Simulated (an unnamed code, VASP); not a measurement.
**Two plane-wave programs on Cu**

```xyz
1
Lattice="-1.3336 1.3336 1.4135 1.3336 -1.3336 1.4135 1.3336 1.3336 -1.4135" Properties=species:S:1:pos:R:3 pbc="T T T"
Cu    0.0000    0.0000    0.0000
```

Alike in both runs: task single point; functional LDA; k mesh 24 × 24 × 24; occupations gaussian, width 0.15 eV; no spin polarisation.

```csv
,VASP,unnamed code
version,VASP 6.6.1,unnamed code
potentials or method,"VASP PAW LDA potentials, release 64 (Cu)","scalar-relativistic, plane waves, PAW"
plane-wave cutoff (eV),520,520
valence electrons in the cell,11,19
```

```tsv
	VASP	unnamed code	unnamed code less VASP
gap on the k mesh at the Fermi level (eV)	none	none	-
pressure (GPa)	20.9	19.0	-1.89
traceless stress, the component that is largest in VASP (GPa)	0.77	0.74	-0.022
```

The unnamed code warns that its potentials were made for another functional, while VASP's fit it. LDA's correlation is that of Perdew and Zunger in VASP and of Perdew and Wang (1992) in the unnamed code. A gap of «none» marks a metal or a gap that the smearing closes. VASP's potentials hold 11 valence electrons a cell and the unnamed code's 19, so a difference there can come from the potentials and not from the codes.

Run times:

|  | VASP | unnamed code |
| --- | --- | --- |
| wall time | not given | 3.8 s |
| run on | 1 core | 1 thread |
| processor | Intel Xeon 6975P-C (Granite Rapids) | AMD EPYC 9R45 (Zen 5) |
| launch command | `mpirun -np 1 vasp_std > vasp.out` | `dft run input.yaml --threads 1 --pin off --max-ram 2048MiB --backend cpu --events-out ev --progress --plain --runs-dir out` |

Each time is that of a single run on a shared host, so it is rough. A time includes anything else that the run computed. The unnamed code was a development build. These times show the scale of the cost.
